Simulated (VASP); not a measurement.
Write the native input for VASP 6.6.1 that does the following.

* Task: single point
* Functional: PBE
* Potentials or basis: VASP PAW PBE potentials, release 64 (Co_sv, O)
* Cutoff: 700 eV
* k mesh: 7 × 4 × 7
* Occupations: gaussian, width 0.05 eV
* Spin: collinear spin, antiferromagnetic start
* Starting moments: [2.0, -2.0, 0.0, 0.0] μB
* Hubbard terms: Co d U = 4.0 eV
* Dipole correction: no
* Further INCAR settings: ALGO = Normal; EDIFF = 1e-06; NBANDS = 35

The structure of CoO lies in POSCAR:

```
CoO
1.0
    1.4281496200      2.4736276900      0.0000000000
   -4.2844488400      2.4736276900      0.0000000000
    0.0000000000      0.0000000000      2.7876065300
Co O
2 2
Direct
    0.0000000000      0.0000000000      0.0000000000
    0.5000000000      0.5000000000      0.0000000000
    0.5000000000      0.8333333333      0.5000000000
    0.0000000000      0.3333333333      0.5000000000
```

These files were run (other wordings do the same):

INCAR

```
SYSTEM = CoO
  PREC = Accurate
  ENCUT = 700
  EDIFF = 1E-6
  ISMEAR = 0
  SIGMA = 0.05
  LREAL = .FALSE.
  LASPH = .TRUE.
  NELM = 200
  ALGO = Normal
  ISIF = 2
  LWAVE = .FALSE.
  LCHARG = .FALSE.
  ISPIN = 2
  MAGMOM = 2 -2 0 0
  LORBIT = 11
  LMAXMIX = 4
  LDAU = .TRUE.
  LDAUTYPE = 2
  LDAUL = 2 -1
  LDAUU = 4 0
  LDAUJ = 0 0
  LDAUPRINT = 1
  GGA = PE
  NBANDS = 35
  GGA_COMPAT = .FALSE.
```

KPOINTS

```
regular mesh
0
G
  7 4 7
  0 0 0
```

Potentials or basis: VASP PAW PBE potentials, release 64 (Co_sv, O).

Run with:

```bash
$ cat potpaw_PBE.64/Co_sv/POTCAR potpaw_PBE.64/O/POTCAR > POTCAR
$ mpirun -np 1 vasp_std > vasp.out
```

It gave:

- Pressure: 0.8 GPa
- Largest force: 0.206 eV/Å
- Band gap on the k mesh: 1.30 eV
- Net moment: 0.00 μB per cell
- Site moments: Co +2.62, -2.62; O +0.08, -0.08 μB
- Valence electrons inside the program's atomic spheres: Co 14.89; O 4.99

Caveat: the stress differs along the axes, from -10 to 7 GPa.

Wall time 7.1 min on 1 thread of AMD EPYC 7R43 64-Core Processor (Zen 3), with other jobs on the host, peak memory 0.27 GiB.
